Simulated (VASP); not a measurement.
InAs:

```xyz
2
Lattice="-0.0328 3.0523 3.0523 3.0523 -0.0328 3.0523 3.0523 3.0523 -0.0328" Properties=species:S:1:pos:R:3 pbc="T T T"
In   -0.0056   -0.0056   -0.0056
As    1.5236    1.5236    1.5236
```

This cell differs from its parent crystal: epitaxial 111 strain +1.0%.

Base run:

- Program: VASP 6.6.1
- Functional: PBE
- Potentials or basis: VASP PAW PBE potentials, release 64 (In_d, As)
- Cutoff: 520 eV
- k mesh: 8 × 8 × 8
- Occupations: fermi-dirac, width 0.02 eV
- Spin: no spin polarisation

Its results: band gap on the k mesh 0.10 eV; pressure 1.3 GPa; largest force 0.004 eV/Å.

Problem. The run is repeated on the same cell with these changes: functional from PBE to r2SCAN. What comes out?

Solution. Band gap on the k mesh 0.10 eV; pressure -0.8 GPa; largest force 0.005 eV/Å.

Caveats: spin-orbit coupling is left out, which moves the levels of the heavy elements; the PAW data sets were made with another functional, which shifts forces and pressure a little (at least some runs).

Wall time of the runs with 2 atoms in the input: PBE single point, 61 s; r2SCAN single point, 3.7 min. They ran on one MPI rank of Intel Xeon 8259CL. Launch command: `mpirun -np 1 vasp_std > vasp.out`. Each time covers all that its run computed. The hosts were shared with other jobs.
